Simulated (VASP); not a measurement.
Al15ZnO23 (a cell with a defect), 39 atoms in the cell. The cell holds a defect, 39 atoms: a = 5.139 Å, b = 10.279 Å, c = 10.279 Å, α = 55.35°, β = 55.35°, γ = 55.35°. 

```yaml
Program: VASP 6.6.1
Task: single point
Functional: HSE06
Potentials_or_basis: VASP PAW PBE potentials, release 64 (Al, O, Zn)
Cutoff: 520 eV
k_mesh: 1 × 1 × 1, shifted
Occupations: fermi-dirac, width 0.05 eV
Spin: no spin polarisation
Dipole_correction: no
Grid_for_exact_exchange_PRECFOCK: Fast
Charge: 1
Further_INCAR_settings: LREAL = Auto; ALGO = Normal; EDIFF = 1e-06; NBANDS = 122; ISYM = 0; NELECT = 194.0
Share_of_exact_exchange: 0.25
Screening_parameter: 0.2079 1/Å
```

Potentials or basis: VASP PAW PBE potentials, release 64 (Al, O, Zn).

Command:

```console
$ cat potpaw_PBE.64/Al/POTCAR potpaw_PBE.64/O/POTCAR potpaw_PBE.64/Zn/POTCAR > POTCAR
$ cp INCAR.step1 INCAR
$ mpirun -np 1 vasp_std > vasp.out
$ cp INCAR.step2 INCAR
$ mpirun -np 1 vasp_std > vasp.out
```

Hardware: 1 thread of Intel(R) Xeon(R) Platinum 8259CL CPU @ 2.50GHz (Skylake/Cascade Lake), on a shared host.

Task: Estimate the wall time of this run.

Result: It took 20 min on 1 thread of Intel(R) Xeon(R) Platinum 8259CL CPU @ 2.50GHz (Skylake/Cascade Lake), with other jobs on the host, peak memory 0.73 GiB. Counts: k points 1.
